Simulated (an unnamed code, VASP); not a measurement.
# Ti in VASP and in the unnamed code

```xyz
2
Lattice="2.9004 0.0000 0.0000 -1.4502 2.5119 0.0000 0.0000 0.0000 4.5910" Properties=species:S:1:pos:R:3 pbc="T T T"
Ti    0.0000    1.6746    1.0277
Ti    1.4502    0.8373    3.5632
```

Change from the starting cell: mode 6 (196.2 1/cm) frozen in, largest displacement -0.120 Å.

Alike in both runs: task single point; functional PBEsol; k mesh 24 × 24 × 14; occupations gaussian, width 0.15 eV; no spin polarisation.

|  | VASP | unnamed code |
| --- | --- | --- |
| version | VASP 6.6.1 | unnamed code |
| potentials or method | VASP PAW PBE potentials, release 64 (Ti_sv) | scalar-relativistic, plane waves, PAW |
| plane-wave cutoff (eV) | 520 | 420 |
| valence electrons in the cell | 24 | 24 |

The unnamed code gave:

* gap on the k mesh at the Fermi level (eV): none
* pressure (GPa): 2.9
* traceless stress, the component that is largest in VASP (GPa): 1.92
* rms of the force components (eV/Å): 0.780

Question: What did VASP give for the same quantities?

Answer: gap on the k mesh at the Fermi level (eV): none; pressure (GPa): 2.3; traceless stress, the component that is largest in VASP (GPa): 1.93; rms of the force components (eV/Å): 0.776.

VASP's potentials were made for PBE, not for PBEsol. Atom by atom the forces differ by 0.004 eV/Å (rms over components). A gap of «none» marks a metal or a gap that the smearing closes. With one functional, cell and mesh, what is left measures potentials, basis and numerics.

How long it took:

|  | VASP | unnamed code |
| --- | --- | --- |
| wall time | not given | 4.2 s |
| run on | 1 core | 2 threads |
| processor | Intel Xeon 6975P-C (Granite Rapids) | AMD EPYC 9R45 (Zen 5) |
| launch command | `mpirun -np 1 vasp_std > vasp.out` | `dft run input.yaml --threads 2 --pin off --max-ram 5120MiB --backend cpu --events-out ev --progress --plain --runs-dir out` |

Each run was timed once on a host shared with other jobs, which can slow it. A run may also have computed things that aren't shown. The unnamed code was a development build. These times show the scale of the cost.
